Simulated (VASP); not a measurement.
## Ta2S: single point with PBE-based screened hybrid with 15 % exact exchange

The system is Ta2S.

```
CELL_PARAMETERS angstrom
2.80481 0.00000 0.00000
0.00000 2.80481 0.00000
0.00000 0.00000 7.53372
ATOMIC_POSITIONS crystal
Ta 0.50000 0.50000 0.18593
Ta 0.50000 0.50000 0.81407
S 0.50000 0.50000 0.50000
```

```
Program                            : VASP 6.6.1
Task                               : single point
Functional                         : PBE-based screened hybrid with 15 % exact exchange
Potentials or basis                : VASP PAW PBE potentials, release 64 (Ta_pv, S)
Cutoff                             : 520 eV
k mesh                             : 5 × 5 × 2
Occupations                        : fermi-dirac, width 0.05 eV
Spin                               : no spin polarisation
Dipole correction                  : no
Grid for exact exchange (PRECFOCK) : Normal
Share of exact exchange            : 0.15
Further INCAR settings             : ALGO = Normal; EDIFF = 1e-07; NBANDS = 21
Screening parameter                : 0.2 1/Å
```

```json
{"Pressure": "-0.5 GPa", "Largest force": "0.557 eV/Å", "Band gap on the k mesh": "zero (bands 14 and 15 overlap by 1.16 eV)"}
```

Forces on the atoms (eV/Å):
```
Ta   0.000  0.000 -0.557
Ta   0.000  0.000  0.557
S    0.000  0.000  0.000
```

Stress tensor (GPa, compression positive):
```
-3.07  0.00  0.00
 0.00 -3.07  0.00
 0.00  0.00  4.50
```

Levels at points of the mesh, in eV from the Fermi level:
```tsv
k point	band 11	band 12	band 13	band 14	band 15	band 16	band 17	band 18
(0.00, 0.00, 0.00)	-2.68	-2.15	-2.15	-0.11	-0.11	3.97	3.97	4.38
(0.00, 0.00, 0.50)	-2.66	-2.18	-1.40	0.02	0.02	2.84	2.84	3.96
```

Wall time 25 min on 1 thread of Intel(R) Xeon(R) Platinum 8488C (Sapphire Rapids), with other jobs on the host, peak memory 0.29 GiB.

Caveat: the k points lie up to 0.45 Å⁻¹ apart, too coarse for converged energies and pressures of a metal; the PAW data sets were made with another functional, which shifts forces and pressure a little; spin-orbit coupling is left out, which moves the levels of the heavy elements.
